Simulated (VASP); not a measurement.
Runs of VASP 6.6.1 on SnO2. The structure is that of space group P-6m2 (No. 187), or close to it. The cells are those of the table. 

```csv
level,cell,k mesh,smearing,grid for exact exchange (PRECFOCK),screening parameter,gap on the mesh (eV),largest force (eV/Å)
r2SCAN,"a = 3.031, b = 3.031, c = 28.886 Å, angles 90.0, 90.0, 120.0°, 3 atoms",12 × 12 × 1,gaussian 0.01 eV,-,-,(b),0.12
r2SCAN,"a = 2.940, b = 2.940, c = 28.886 Å, angles 90.0, 90.0, 120.0°, 3 atoms",12 × 12 × 1,gaussian 0.01 eV,-,-,1.63,(a)
PBE,"a = 3.001, b = 3.047, c = 28.886 Å, angles 90.0, 90.0, 119.5°, 3 atoms",12 × 12 × 1,fermi-dirac 0.02 eV,-,-,0.77,0.74
PBE,"a = 3.031, b = 3.031, c = 28.886 Å, angles 90.0, 90.0, 120.0°, 3 atoms",12 × 12 × 1,fermi-dirac 0.02 eV,-,-,0.77,0.74
PBE,"a = 2.940, b = 2.940, c = 28.886 Å, angles 90.0, 90.0, 120.0°, 3 atoms",12 × 12 × 1,fermi-dirac 0.02 eV,-,-,(d),0.80
PBE,"a = 3.062, b = 3.074, c = 28.886 Å, angles 90.0, 90.0, 119.9°, 3 atoms",12 × 12 × 1,fermi-dirac 0.02 eV,-,-,0.60,(c)
PBE,"a = 3.062, b = 3.062, c = 28.886 Å, angles 90.0, 90.0, 120.0°, 3 atoms",12 × 12 × 1,fermi-dirac 0.02 eV,-,-,0.64,0.72
HSE06,"a = 2.940, b = 2.940, c = 28.886 Å, angles 90.0, 90.0, 120.0°, 3 atoms",6 × 6 × 1,gaussian 0.01 eV,Normal,0.2079 1/Å,2.57,0.26
r2SCAN,"a = 3.062, b = 3.062, c = 28.886 Å, angles 90.0, 90.0, 120.0°, 3 atoms",12 × 12 × 1,gaussian 0.01 eV,-,-,1.02,0.11
```

Alike in all rows: task single point; potentials or basis VASP PAW PBE potentials, release 64 (Sn_d, O); no spin polarisation; cutoff (eV) 520.

Q: Fill in the values left out.

A: (a) 0.14; (b) 1.18; (c) 0.71; (d) 1.20.

Caveats: spin-orbit coupling is left out, which moves the levels of the heavy elements; the PAW data sets were made with another functional, which shifts forces and pressure a little (some runs).

A k mesh can miss the band edges, and the runs leave out spin-orbit coupling on Sn.

Wall time of the runs with 3 atoms in the input: PBE single point (5 runs), 52 s to 2.1 min each on one MPI rank of Intel Xeon 6975P-C (Granite Rapids); r2SCAN single point (3 runs), 3.5 to 4 min each on one MPI rank of Intel Xeon 6975P-C (Granite Rapids); HSE06 single point, 34 min on one MPI rank of Intel Xeon Platinum 8488C (Sapphire Rapids). Launch command: `mpirun -np 1 vasp_std > vasp.out`. Each time covers all that its run computed. The hosts were shared with other jobs.
